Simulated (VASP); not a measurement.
Wanted: the native input for a VASP 6.6.1 run.

| Item | Value |
| --- | --- |
| Task | single point |
| Functional | PBEsol |
| Potentials or basis | VASP PAW PBE potentials, release 64 (Ti_sv, O) |
| Cutoff | 520 eV |
| k mesh | 6 × 6 × 2 |
| Occupations | gaussian, width 0.1 eV |
| Spin | no spin polarisation |
| Dipole correction | no |
| Further INCAR settings | ALGO = Normal; EDIFF = 1e-06; NBANDS = 26 |

The structure of TiO lies in POSCAR:

```
TiO
1.0
    2.8514707066     -0.0186689576      0.0252839089
   -1.4419031449      2.5007213170     -0.0140188111
    0.0493645122     -0.0031040501      5.6366670166
Ti O
2 2
Direct
    0.3630438548      0.6707408381      0.2568738809
    0.6864664936      0.3345497843      0.7217019283
    0.0198768609      0.0681682329     -0.0084931828
    0.0579966001      0.0243690062      0.4966656685
```

The input as run:

INCAR

```
SYSTEM = TiO
ALGO = Normal ; EDIFF = 1E-6
ENCUT = 520 ; GGA = PS
ISIF = 2 ; ISMEAR = 0
LASPH = .True. ; LCHARG = .False.
LREAL = .False. ; LWAVE = .False.
NBANDS = 26 ; NELM = 60
PREC = Accurate ; SIGMA = 0.1
```

KPOINTS

```
k-points
0
Gamma
  6 6 2
  0 0 0
```

Potentials or basis: VASP PAW PBE potentials, release 64 (Ti_sv, O).

Launch:

```bash
$ cat potpaw_PBE.64/Ti_sv/POTCAR potpaw_PBE.64/O/POTCAR > POTCAR
$ mpirun -np 1 vasp_std > vasp.out
```

Results of the run:

| Quantity | Value |
| --- | --- |
| Pressure | -9.4 GPa |
| Largest force | 2.762 eV/Å |
| Band gap on the k mesh | zero (bands 18 and 19 overlap by 0.06 eV) |

Caveat: the k points lie up to 0.56 Å⁻¹ apart; the PAW data sets were made with another functional, which shifts forces and pressure a little; semilocal functionals often make such compounds metallic where correlation or magnetic order opens a gap, which also shifts bond lengths.

Run time: 61 s on 1 thread of Intel Xeon 8259CL (shared host), peak memory 0.18 GiB.
